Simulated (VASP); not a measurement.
# MgO (I4mm) in VASP: single point with PBE

Aim: the single point of MgO with PBE.

All numbers are computed with VASP 6.6.1; they aren't measurements. Logs are shortened: lines on timing, memory, paths and dates and some standing lists are left out, and cuts for length are marked.

**1. The cell of the first run**

Symmetry: I4mm, No. 107, tetragonal system. Conventional cell: a = 3.059 Å, b = 3.059 Å, c = 4.325 Å, α = 90.00°, β = 90.00°, γ = 90.00°. Mg (site symmetry 4mm) has 6 O at 2.09 to 2.24 Å within 2.8 Å. Within 2.8 Å of O (site symmetry 4mm) lie 6 Mg at 2.09 to 2.24 Å.

**2. Single point, PBE (atoms displaced along a vibrational mode, the cell strained)**

Contents of INCAR:

```
SYSTEM = MgO
PREC = Accurate
ENCUT = 840
EDIFF = 1E-6
ISMEAR = 0
SIGMA = 0.05
LREAL = .FALSE.
LASPH = .TRUE.
NELM = 120
ALGO = Normal
ISIF = 2
LWAVE = .FALSE.
LCHARG = .TRUE.
GGA = PE
LELF = .TRUE.
LVHAR = .TRUE.
NBANDS = 15
GGA_COMPAT = .FALSE.
```

Contents of KPOINTS:

```
Automatic mesh
0
G
  10 10 10
  0 0 0
```

Contents of POSCAR:

```
MgO
1.0
    0.0000000000      2.1627432290      2.1627432290
    2.1627432290      0.0000000000      2.1627432290
    2.1627432290      2.1627432290      0.0000000000
Mg O
1 1
Direct
    0.0066530921      0.0066530921     -0.0066530921
    0.4898929056      0.4898929056      0.5101070944
```

Potentials or basis: VASP PAW PBE potentials, release 64 (Mg_sv, O).

Started as:

```bash
> cat potpaw_PBE.64/Mg_sv/POTCAR potpaw_PBE.64/O/POTCAR > POTCAR
> mpirun -np 1 vasp_std > vasp.out
```

OUTCAR:

```text
SYSTEM = MgO
   PREC = Accurate
   ENCUT = 840
   EDIFF = 1E-6
   ISMEAR = 0
   LREAL = .FALSE.
   LASPH = .TRUE.
   NELM = 120
   ISIF = 2
   GGA = PE

 ion  position               nearest neighbor table
   1  0.007  0.007  0.993-   2 2.09
   2  0.490  0.490  0.510-   1 2.09

  LATTYP: Found a face centered cubic cell.
 ALAT       =     4.3254864580

  Lattice vectors:

 A1 = (   0.0000000000,   2.1627432290,   2.1627432290)
 A2 = (   2.1627432290,   0.0000000000,   2.1627432290)
 A3 = (   2.1627432290,   2.1627432290,   0.0000000000)

Analysis of symmetry for initial positions (statically):
=====================================================================
 Subroutine PRICEL returns:
 Original cell was already a primitive cell.

 Routine SETGRP: Setting up the symmetry group for a
 face centered cubic supercell.

 Subroutine GETGRP returns: Found  8 space group operations
 (whereof  8 operations were pure point group operations)
 out of a pool of 48 trial point group operations.

The static configuration has the point symmetry C_4v.

Analysis of symmetry for dynamics (positions and initial velocities):
=====================================================================
 Subroutine PRICEL returns:
 Original cell was already a primitive cell.

 Routine SETGRP: Setting up the symmetry group for a
 face centered cubic supercell.

 Subroutine GETGRP returns: Found  8 space group operations
 (whereof  8 operations were pure point group operations)
 out of a pool of 48 trial point group operations.

The dynamic configuration has the point symmetry C_4v.

 Subroutine INISYM returns: Found  8 space group operations
 (whereof  8 operations are pure point group operations),
 and found     1 'primitive' translations

----------------------------------------------------------------------------------------

                                     Primitive cell

  volume of cell :      20.2323

  direct lattice vectors                    reciprocal lattice vectors
     0.000000000  2.162743229  2.162743229    -0.231187870  0.231187870  0.231187870
     2.162743229  0.000000000  2.162743229     0.231187870 -0.231187870  0.231187870
     2.162743229  2.162743229  0.000000000     0.231187870  0.231187870 -0.231187870

  length of vectors
     3.058580806  3.058580806  3.058580806     0.400429137  0.400429137  0.400429137

  position of ions in fractional coordinates (direct lattice)
     0.006653092  0.006653092  0.993346908
     0.489892906  0.489892906  0.510107094

[... 82 lines left out ...]
   ISIF   =      2    stress and relaxation
   ISYM   =      2    0-nonsym 1-usesym 2-fastsym
   POTIM  = 0.5000    time-step for ionic-motion
   TEBEG  =    0.0;   TEEND  =   0.0 temperature during run
   PSTRESS=    0.0 pullay stress
   NELECT =      16.0000    total number of electrons
   NUPDOWN=      -1.0000    fix difference up-down
   EMIN   =  10.00;   EMAX   =-10.00  energy-range for DOS
   EFERMI =   0.00;   METHOD = LEGACY
   ISMEAR =     0;   SIGMA  =   0.05  broadening in eV -4-tet -1-fermi 0-gaus
   EFERMI_NEDOS =   21; number of points for ismear=-14 and -15
   IALGO  =     38    algorithm
   IMIX   =      4    mixing-type and parameters
     AMIX     =   0.40;   BMIX     =  1.00
     AMIX_MAG =   1.60;   BMIX_MAG =  1.00
  volume/ion in A,a.u.               =      10.12        68.27
  Fermi-wavevector in a.u.,A,eV,Ry     =   1.513909  2.860874 31.183485  2.291921
  Thomas-Fermi vector in A             =   2.623637
   LORBIT       =      0    0 simple, 1 ext, 2 COOP (PROOUT), +10 PAW based schemes
   GGA     = PE    functional components
   LHFCALC =     F    Hartree Fock is set to
   AEXX    =    0.0000 exact exchange contribution
   IVDW    =     0    specifies the selected vdW correction
   LEPSILON=     F    determine dielectric tensor
   LRPA    =     F    only Hartree local field effects (RPA)
 non-spin polarized calculation
 Gauss-broadening in eV      SIGMA  =   0.05
  energy-cutoff  :      840.00
  volume of cell :       20.23
 maximum number of plane-waves:      1139
 NGX is ok and might be reduce to    30

 number of electron      16.0000002 magnetization

 Free energy of the ion-electron system (eV)
  ---------------------------------------------------
  ext. energy  EPLUGINS =         0.00000000
  ---------------------------------------------------
  free energy    TOTEN  =       -11.85625046 eV

  energy without entropy =      -11.85625046  energy(sigma->0) =      -11.85625046

 E-fermi :   2.8684     XC(G=0): -10.9946

 val. band max:        2.3626516088   @ k =   0.0000   0.0000   0.0000
 cond. band min:       6.3664414449   @ k =   0.0000   0.0000   0.0000
 fundamental gap:      4.0037898360
 Fermi energy:         2.8683833832

 k-point     1 :       0.0000    0.0000    0.0000
  band No.  band energies     occupation
      1     -70.1823      2.00000
      2     -36.9155      2.00000
      3     -36.9155      2.00000
      4     -36.9150      2.00000
      5     -14.4990      2.00000
      6       2.3551      2.00000
      7       2.3627      2.00000
      8       2.3627      2.00000
      9       6.3664      0.00000
     10      17.7255      0.00000
     11      17.7347      0.00000
     12      17.7347      0.00000
     13      21.4145      0.00000
     14      23.1206      0.00000
[... 401 lines left out ...]
      2     -36.9289      2.00000
      3     -36.9196      2.00000
      4     -36.9159      2.00000
      5     -14.2586      2.00000
      6       1.0410      2.00000
      7       2.0632      2.00000
      8       2.2618      2.00000
      9       7.7945      0.00000
     10      15.4496      0.00000
     11      17.9569      0.00000
     12      18.3675      0.00000
     13      20.9250      0.00000
     14      22.3809      0.00000
     15      24.1993      0.00000

 [... further k-points ...]
[... 5 lines left out ...]
  --------------------------------------------------------------------------------------
  -------------------------------------------------------------------------------------
  Total       -0.8649162     -0.8649162     -0.6915649      0.0000000     -0.0000000     -0.0000000
  in kB      -68.4919857    -68.4919857    -54.7644370      0.0000000     -0.0000000     -0.0000000
  external PRESSURE =     -63.9161361 kB  Pullay stress =       0.0000000 kB

 VOLUME and BASIS-vectors are now :
 -----------------------------------------------------------------------------
  energy-cutoff  :      840.00
  volume of cell :       20.23
      direct lattice vectors                 reciprocal lattice vectors
     0.000000000  2.162743229  2.162743229    -0.231187870  0.231187870  0.231187870
     2.162743229  0.000000000  2.162743229     0.231187870 -0.231187870  0.231187870
     2.162743229  2.162743229  0.000000000     0.231187870  0.231187870 -0.231187870

 POSITION                                       TOTAL-FORCE (eV/Angst)
 -----------------------------------------------------------------------------------
      2.16274      2.16274      0.02878         0.000000      0.000000     -0.279812
      2.16274      2.16274      2.11903         0.000000      0.000000      0.279812
 -----------------------------------------------------------------------------------
    total drift:                               -0.000000     -0.000000      0.001010

  FREE ENERGIE OF THE ION-ELECTRON SYSTEM (eV)
  ---------------------------------------------------
  free  energy   TOTEN  =       -11.8562504557 eV

  energy  without entropy=      -11.8562504557  energy(sigma->0) =      -11.85625046
```

OSZICAR:

```text
N       E                     dE             d eps       ncg     rms          rms(c)
DAV:   1     0.156746203428E+03    0.15675E+03   -0.13305E+04  3060   0.176E+03
DAV:   2    -0.738022555703E+01   -0.16413E+03   -0.15439E+03  3592   0.431E+02
DAV:   3    -0.133608777568E+02   -0.59807E+01   -0.59415E+01  4216   0.788E+01
DAV:   4    -0.134560828630E+02   -0.95205E-01   -0.95196E-01  3389   0.959E+00
DAV:   5    -0.134579796073E+02   -0.18967E-02   -0.18967E-02  4038   0.112E+00    0.865E+00
DAV:   6    -0.118855386084E+02    0.15724E+01   -0.27384E+00  3291   0.148E+01    0.297E+00
DAV:   7    -0.118684354819E+02    0.17103E-01   -0.13218E-01  3613   0.339E+00    0.178E+00
DAV:   8    -0.118571986805E+02    0.11237E-01   -0.42301E-02  3767   0.233E+00    0.343E-01
DAV:   9    -0.118560332777E+02    0.11654E-02   -0.38445E-03  3543   0.577E-01    0.101E-01
DAV:  10    -0.118562589521E+02   -0.22567E-03   -0.32164E-04  3662   0.198E-01    0.468E-02
DAV:  11    -0.118562503680E+02    0.85841E-05   -0.30378E-05  3879   0.598E-02    0.413E-03
DAV:  12    -0.118562504557E+02   -0.87725E-07   -0.68642E-07  2811   0.114E-02
   1 F= -.11856250E+02 E0= -.11856250E+02  d E =-.214097E-48
```

It took 59 s on 1 thread of Intel Xeon Platinum 8259CL at 2.50GHz (Skylake/Cascade Lake), shared host; peak memory 0.2 GiB.

What came out:

| Property | Result |
| --- | --- |
| Free energy | -11.8563 eV |
| Pressure | -6.4 GPa |
| Largest force | 0.280 eV/Å |
| Band gap on the k mesh | 4.00 eV |

Forces in eV/Å, atoms in the order of the input:
```
Mg   0.000  0.000 -0.280
O    0.000  0.000  0.280
```

Levels at points of the mesh, in eV from the valence-band top:
```tsv
k point	band 6	band 7	band 8	band 9	band 10	band 11
(0.00, 0.00, 0.00)	-0.01	0.00	0.00	4.00	15.36	15.37
(0.50, 0.00, 0.00)	-4.27	-0.57	-0.57	7.42	11.71	15.53
(0.50, 0.50, 0.00)	-3.73	-1.23	-1.23	9.02	9.14	12.29
(0.00, 0.50, 0.50)	-3.74	-1.23	-1.23	9.03	9.14	12.28
```

Caveat: the cell differs from its parent crystal (atoms displaced along a vibrational mode, the cell strained); the cell stands under tension.
